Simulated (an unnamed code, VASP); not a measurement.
One calculation of K, two programs

```xyz
4
Lattice="4.7095 0.0000 0.0000 -2.3547 4.0785 0.0000 0.0000 0.0000 15.3854" Properties=species:S:1:pos:R:3 pbc="T T T"
K     0.0000    0.0000    0.0000
K     0.0000    2.7190    3.8463
K     0.0000    0.0000    7.6927
K     2.3547    1.3595   11.5390
```

Alike in both runs: task relaxation of cell and atoms; functional PBE; k mesh 12 × 12 × 3; occupations gaussian, width 0.1 eV; no spin polarisation.

|  | VASP | unnamed code |
| --- | --- | --- |
| version | VASP 6.6.1 | unnamed code |
| potentials or method | VASP PAW PBE potentials, release 64 (K_sv) | scalar-relativistic, plane waves, PAW |
| plane-wave cutoff (eV) | 600 | 420 |
| valence electrons in the cell | 36 | 36 |

|  | VASP | unnamed code | unnamed code less VASP |
| --- | --- | --- | --- |
| gap on the k mesh at the Fermi level, each at its own relaxed structure (eV) | none | none | - |
| relaxed volume (Å³/atom) | 73.88 | 73.88 | 0.000 |
| relaxed length of the cell vector where the two differ most in proportion (Å) | 4.709 | 4.709 | 0.0000 |

A gap of «none» marks a metal or a gap that the smearing closes.

Noted on VASP's run: the relaxation stopped at its first step, so nothing moved.

Time and hardware:

- unnamed code: 51 s of wall time on 1 thread of an Arm Neoverse N1, started by `dft run input.yaml --threads 1 --pin off --max-ram 2560MiB --backend cpu --events-out ev --progress --plain --runs-dir out`.

Each run was timed once on a shared host, so it is rough. The unnamed code's time covers its whole relaxation, of 2 steps. The unnamed code was a development build.
